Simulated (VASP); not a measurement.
Input of a VASP 6.6.1 run:

The input INCAR:

```
SYSTEM = VN
PREC     = Accurate       ! precision mode
ENCUT    = 600            ! plane-wave cutoff, eV
EDIFF    = 1E-6           ! SCF threshold, eV
ISMEAR   = 0              ! smearing method
SIGMA    = 0.1            ! smearing width, eV
LREAL    = .FALSE.        ! projectors in reciprocal space
LASPH    = .TRUE.         ! aspherical terms in the spheres
NELM     = 120            ! most SCF steps
ALGO     = Normal         ! electronic algorithm
ISIF     = 2              ! what is computed and relaxed
LWAVE    = .FALSE.        ! write WAVECAR
LCHARG   = .FALSE.        ! write CHGCAR
GGA      = PE             ! functional
IVDW     = 13             ! dispersion correction
NBANDS   = 16             ! bands
GGA_COMPAT= .FALSE.
```

The input KPOINTS:

```
Automatic mesh
0
G
  18 18 18
  0 0 0
```

The input POSCAR:

```
VN
1.0
    0.0000000000      2.0581602468      2.0581602468
    2.0581602468      0.0000000000      2.0581602468
    2.0581602468      2.0581602468      0.0000000000
V N
1 1
Direct
    0.5000000000      0.5000000000      0.5000000000
    0.0000000000      0.0000000000      0.0000000000
```

Potentials or basis: VASP PAW PBE potentials, release 64 (V_sv, N).

Run with:

```bash
$ cat potpaw_PBE.64/V_sv/POTCAR potpaw_PBE.64/N/POTCAR > POTCAR
$ mpirun -np 1 vasp_std > vasp.out
```

Q: What does it give for the dispersion energy per atom?

A: -0.371 eV.

Q: Predict the band gap on the k mesh.

A: Zero (band 9 reaches 12.61 eV, above the bottom of band 10 at 10.48 eV).

Caveat: the run has no spin polarisation. With open d or f shells a metallic result of PBE can be an artefact of self-interaction; +U or a hybrid may open a gap.

The PBE+D4 single point behind this (2 atoms in its input) took 20 s on one MPI rank of Intel Xeon 6975P-C (Granite Rapids). The host was shared with other jobs, which can slow a run.
